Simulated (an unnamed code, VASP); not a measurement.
**NiO: VASP beside the unnamed code**

```xyz
2
Lattice="0.0000 2.1006 2.1006 2.1006 0.0000 2.1006 2.1006 2.1006 0.0000" Properties=species:S:1:pos:R:3 pbc="T T T"
Ni    0.0000    0.0000    0.0000
O     2.1006    2.1006    2.1006
```

Alike in both runs: task single point; functional RPBE; k mesh 7 × 7 × 7; no spin polarisation; Hubbard terms Ni d U = 3.1 eV.

|  | VASP | unnamed code |
| --- | --- | --- |
| version | VASP 6.6.1 | unnamed code |
| potentials or method | VASP PAW PBE potentials, release 64 (Ni_sv_GW, O), cutoff 700 eV | PAW plane waves |
| occupations | fermi-dirac, width 0.1 eV | fermi-dirac |
| valence electrons in the cell | 24 | 24 |

```csv
,VASP,unnamed code,unnamed code less VASP
gap on the k mesh at the Fermi level (eV),none,none,-
pressure (GPa),0.4,0.8,+0.44
```

VASP's potentials were made for PBE, not for RPBE. The programs project onto different local orbitals, so the same U acts differently, and such runs can settle in different states. A gap of «none» marks a metal or a gap that the smearing closes. The unnamed code's warnings: filled band counts differ across k points.

The k mesh is coarse, so the values compare programs but aren't converged.

How long it took:

- unnamed code: 1.2 s of wall time on 1 thread of an Intel Xeon 6975P-C (Granite Rapids), started by `dft run input.yaml --threads 1 --pin off --max-ram 2560MiB --backend cpu --events-out ev --progress --plain --runs-dir out`.

Each time is that of a single run on a host shared with other jobs, which can slow it. A time includes anything else that the run computed. The unnamed code was a development build. These times show the scale of the cost.
